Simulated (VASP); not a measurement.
# Si (Fm-3m) in VASP: notebook

Si is run at these levels: PBEsol; tasks: relaxation of cell and atoms, single point.

All numbers are computed with VASP 6.6.1; they aren't measurements. Logs are shortened: lines on timing, memory, paths and dates and some standing lists are left out, and cuts for length are marked.

**1. The cell of the first run**

It takes space group Fm-3m (No. 225, cubic). Conventional cell: a = 3.266 Å, b = 3.266 Å, c = 3.266 Å, α = 90.00°, β = 90.00°, γ = 90.00°. Within 3.1 Å of Si (site symmetry m-3m) lie 12 Si at 2.31 Å.

**2. Relaxation of cell and atoms, PBEsol**

File INCAR:

```
SYSTEM = Si
  ALGO = Normal
  EDIFF = 1E-7
  EDIFFG = -0.05
  ENCUT = 600
  GGA = PS
  IBRION = 2
  ISIF = 3
  ISMEAR = 0
  LASPH = .TRUE.
  LCHARG = .FALSE.
  LREAL = .FALSE.
  LWAVE = .FALSE.
  NELM = 100
  NSW = 80
  PREC = Accurate
  SIGMA = 0.1
```

File KPOINTS:

```
k-points
0
G
  10 10 10
  0 0 0
```

File POSCAR:

```
Si
1.0
    0.0000000000      1.6327873148      1.6327873148
    1.6327873148      0.0000000000      1.6327873148
    1.6327873148      1.6327873148      0.0000000000
Si
1
Direct
    0.0000000000      0.0000000000      0.0000000000
```

Potentials or basis: VASP PAW PBE potentials, release 64 (Si).

On the command line:

```sh
> cat potpaw_PBE.64/Si/POTCAR > POTCAR
> mpirun -np 1 vasp_std > vasp.out
```

OUTCAR:

```text
SYSTEM = Si
   EDIFF = 1E-7
   EDIFFG = -0.05
   ENCUT = 600
   GGA = PS
   IBRION = 2
   ISIF = 3
   ISMEAR = 0
   LASPH = .TRUE.
   LREAL = .FALSE.
   NELM = 100
   NSW = 80
   PREC = Accurate

 ion  position               nearest neighbor table
   1  0.000  0.000  0.000-

  LATTYP: Found a face centered cubic cell.
 ALAT       =     3.2655746296

  Lattice vectors:

 A1 = (   0.0000000000,   1.6327873148,   1.6327873148)
 A2 = (   1.6327873148,   0.0000000000,   1.6327873148)
 A3 = (   1.6327873148,   1.6327873148,   0.0000000000)

Analysis of symmetry for initial positions (statically):
=====================================================================
 Subroutine PRICEL returns:
 Original cell was already a primitive cell.

 Routine SETGRP: Setting up the symmetry group for a
 face centered cubic supercell.

 Subroutine GETGRP returns: Found 48 space group operations
 (whereof 48 operations were pure point group operations)
 out of a pool of 48 trial point group operations.

The static configuration has the point symmetry O_h .

Analysis of symmetry for dynamics (positions and initial velocities):
=====================================================================
 Subroutine PRICEL returns:
 Original cell was already a primitive cell.

 Routine SETGRP: Setting up the symmetry group for a
 face centered cubic supercell.

 Subroutine GETGRP returns: Found 48 space group operations
 (whereof 48 operations were pure point group operations)
 out of a pool of 48 trial point group operations.

The dynamic configuration has the point symmetry O_h .

 Subroutine INISYM returns: Found 48 space group operations
 (whereof 48 operations are pure point group operations),
 and found     1 'primitive' translations

----------------------------------------------------------------------------------------

                                     Primitive cell

  volume of cell :       8.7060

  direct lattice vectors                    reciprocal lattice vectors
     0.000000000  1.632787315  1.632787315    -0.306224819  0.306224819  0.306224819
     1.632787315  0.000000000  1.632787315     0.306224819 -0.306224819  0.306224819
     1.632787315  1.632787315  0.000000000     0.306224819  0.306224819 -0.306224819

  length of vectors
[... 81 lines left out ...]
   LREAL  =      F    real-space projection
   EDIFFG = -.5E-01   stopping-criterion for IOM
   NSW    =     80    number of steps for IOM
   IBRION =      2    ionic relax: 0-MD 1-quasi-New 2-CG
   NFREE  =      1    steps in history (QN), initial steepest desc. (CG)
   ISIF   =      3    stress and relaxation
   ISYM   =      2    0-nonsym 1-usesym 2-fastsym
   POTIM  = 0.5000    time-step for ionic-motion
   TEBEG  =    0.0;   TEEND  =   0.0 temperature during run
   PSTRESS=    0.0 pullay stress
   NELECT =       4.0000    total number of electrons
   NUPDOWN=      -1.0000    fix difference up-down
   EMIN   =  10.00;   EMAX   =-10.00  energy-range for DOS
   EFERMI =   0.00;   METHOD = LEGACY
   ISMEAR =     0;   SIGMA  =   0.10  broadening in eV -4-tet -1-fermi 0-gaus
   EFERMI_NEDOS =   21; number of points for ismear=-14 and -15
   IALGO  =     38    algorithm
   IMIX   =      4    mixing-type and parameters
     AMIX     =   0.40;   BMIX     =  1.00
     AMIX_MAG =   1.60;   BMIX_MAG =  1.00
  volume/ion in A,a.u.               =       8.71        58.75
  Fermi-wavevector in a.u.,A,eV,Ry     =   1.263248  2.387192 21.712109  1.595795
  Thomas-Fermi vector in A             =   2.396614
   LORBIT       =      0    0 simple, 1 ext, 2 COOP (PROOUT), +10 PAW based schemes
   GGA     = PS    functional components
   LHFCALC =     F    Hartree Fock is set to
   AEXX    =    0.0000 exact exchange contribution
   IVDW    =     0    specifies the selected vdW correction
   LEPSILON=     F    determine dielectric tensor
   LRPA    =     F    only Hartree local field effects (RPA)
 conjugate gradient relaxation of ions
 non-spin polarized calculation
 Gauss-broadening in eV      SIGMA  =   0.10
  energy-cutoff  :      600.00
  volume of cell :        8.71
 maximum number of plane-waves:       302
   NGX =  9   NGY =  9   NGZ =  9

--------------------------------------- Ionic step        1  -------------------------------------------

 number of electron       4.0000000 magnetization

 Free energy of the ion-electron system (eV)
  ---------------------------------------------------
  ext. energy  EPLUGINS =         0.00000000
  ---------------------------------------------------
  free energy    TOTEN  =        -3.99963154 eV

  energy without entropy =       -3.99768098  energy(sigma->0) =       -3.99865626

------------------------ aborting loop because EDIFF is reached ----------------------------------------

  FORCE on cell =-STRESS in cart. coord.  units (eV):
  Direction    XX          YY          ZZ          XY          YZ          ZX
  --------------------------------------------------------------------------------------
  -------------------------------------------------------------------------------------
  Total        6.6858258      6.6858258      6.6858258     -0.0000000     -0.0000000      0.0000000
  in kB     1230.4013209   1230.4013209   1230.4013209     -0.0000000     -0.0000000      0.0000000
  external PRESSURE =    1230.4013209 kB  Pullay stress =       0.0000000 kB
[... 22 lines left out ...]
--------------------------------------- Ionic step        2  -------------------------------------------

 number of electron       3.9999998 magnetization

 E-fermi :   6.2268     XC(G=0):  -9.9670

 val. band max:        6.1860515858   @ k =  -0.3000   0.3000   0.1000
 cond. band min:       6.2447475160   @ k =   0.5000   0.3000   0.0000
 fundamental gap:      0.0586959302
 Fermi energy:         6.2267995191

 k-point     1 :       0.0000    0.0000    0.0000
  band No.  band energies     occupation
      1      -5.4619      2.00000
      2      13.9569      0.00000
      3      13.9569      0.00000
      4      17.0259      0.00000
      5      17.0259      0.00000
      6      17.0259      0.00000
[... 241 lines left out ...]
--------------------------------------- Ionic step        3  -------------------------------------------

 number of electron       4.0000000 magnetization

 Free energy of the ion-electron system (eV)
  ---------------------------------------------------
  ext. energy  EPLUGINS =         0.00000000
  ---------------------------------------------------
  free energy    TOTEN  =        -5.34846944 eV

  energy without entropy =       -5.34521917  energy(sigma->0) =       -5.34684431

 E-fermi :  10.5980     XC(G=0): -11.3691

 val. band max:       10.5645756295   @ k =   0.4000   0.2000   0.1000
 cond. band min:      10.7123826954   @ k =  -0.3000   0.3000   0.1000
 fundamental gap:      0.1478070659
 Fermi energy:        10.5979715976

 k-point     1 :       0.0000    0.0000    0.0000
  band No.  band energies     occupation
      1      -4.2106      2.00000
      2      22.0248      0.00000
      3      22.0248      0.00000
      4      22.5752      0.00000
      5      22.5752      0.00000
      6      22.5752      0.00000
[... 235 lines left out ...]
  FREE ENERGIE OF THE ION-ELECTRON SYSTEM (eV)
  ---------------------------------------------------
  free  energy   TOTEN  =        -5.3484694379 eV

  energy  without entropy=       -5.3452191747  energy(sigma->0) =       -5.34684431

 reached required accuracy - stopping structural energy minimisation
```

Run time: 7.1 s. Hardware: 1 thread of Intel Xeon Platinum 8259CL at 2.50GHz (Skylake/Cascade Lake), shared host; peak memory 0.11 GiB.

What came out:

- Free energy: -5.3485 eV
- Relaxed volume: 14.04 Å³/atom
- Relaxed cell: a = 2.708 Å, b = 2.708 Å, c = 2.708 Å, α = 60.00°, β = 60.00°, γ = 60.00°
- Space group after relaxing (to 0.05 Å): Fm-3m (No. 225)
- Energy gained by relaxing: 1348.8 meV/atom
- Ionic steps: 3
- Pressure after relaxing: 0.0 GPa
- Band gap on the k mesh: zero (band 2 reaches 22.02 eV, above the bottom of band 3 at 7.95 eV)

Step by step:
```tsv
step	energy change (eV)	largest force (eV/Å)	pressure (GPa)	volume (Å³)
1	0.0000	0.0000	123.04	8.71
2	-0.9416	0.0000	-16.14	20.14
3	-1.3488	0.0000	0.01	14.04
```

Final structure:
```yaml
crystal:
  lattice:
    - [0.00000, 1.91457, 1.91457]
    - [1.91457, 0.00000, 1.91457]
    - [1.91457, 1.91457, 0.00000]
  atoms:
    - { symbol: Si, position: [0.00000, 0.00000, 0.00000] }
```

Levels at points of the mesh, in eV from the Fermi level:
```
           k point  band 1  band 2  band 3  band 4  band 5  band 6
(0.00, 0.00, 0.00)  -14.81   11.43   11.43   11.98   11.98   11.98
(0.50, 0.00, 0.00)   -7.76   -7.23    8.76    8.76   10.86   10.86
(0.50, 0.50, 0.00)   -5.58   -4.60    3.21    3.21    4.27    6.90
```

Caveat: the volume moved by over 15 % at a fixed basis, so the end points are rough; the PAW data sets were made with another functional, which shifts forces and pressure a little.

**3. Single point, PBEsol**

This run uses another cell than the first one, of 14.14 Å³/atom, 1.624 times its volume.

File INCAR:

```
SYSTEM = Si
PREC = Accurate
ENCUT = 520
EDIFF = 1E-7
ISMEAR = 0
SIGMA = 0.1
LREAL = .FALSE.
LASPH = .TRUE.
NELM = 100
ALGO = Normal
ISIF = 2
LWAVE = .FALSE.
LCHARG = .TRUE.
GGA = PS
LELF = .TRUE.
LVHAR = .TRUE.
NBANDS = 8
```

File KPOINTS:

```
Automatic mesh
0
G
  18 18 18
  0 0 0
```

File POSCAR:

```
Si
1.0
    0.0000000000      1.9193421303      1.9193421303
    1.9193421303      0.0000000000      1.9193421303
    1.9193421303      1.9193421303      0.0000000000
Si
1
Direct
    0.0000000000      0.0000000000      0.0000000000
```

Potentials or basis: VASP PAW PBE potentials, release 64 (Si).

On the command line:

```sh
> cat potpaw_PBE.64/Si/POTCAR > POTCAR
> mpirun -np 1 vasp_std > vasp.out
```

Run time: 14 s. Hardware: 1 thread of Intel Xeon Platinum 8259CL at 2.50GHz (Skylake/Cascade Lake), shared host; peak memory 0.13 GiB.

Results (log left out):

```yaml
Free_energy: -5.3440 eV
Pressure: 0.1 GPa
Band_gap_on_the_k_mesh: zero (band 2 reaches 21.84 eV, above the bottom of band 3 at 7.51 eV)
```

Levels at points of the mesh, in eV from the Fermi level:
| k point | band 1 | band 2 | band 3 | band 4 | band 5 |
| --- | --- | --- | --- | --- | --- |
| (0.00, 0.00, 0.00) | -14.73 | 11.34 | 11.34 | 11.34 | 11.95 |
| (0.50, 0.00, 0.00) | -7.74 | -7.18 | 8.70 | 8.70 | 10.84 |
| (0.50, 0.50, 0.00) | -5.54 | -4.59 | 3.19 | 3.19 | 4.29 |

Caveat: the PAW data sets were made with another functional, which shifts forces and pressure a little.
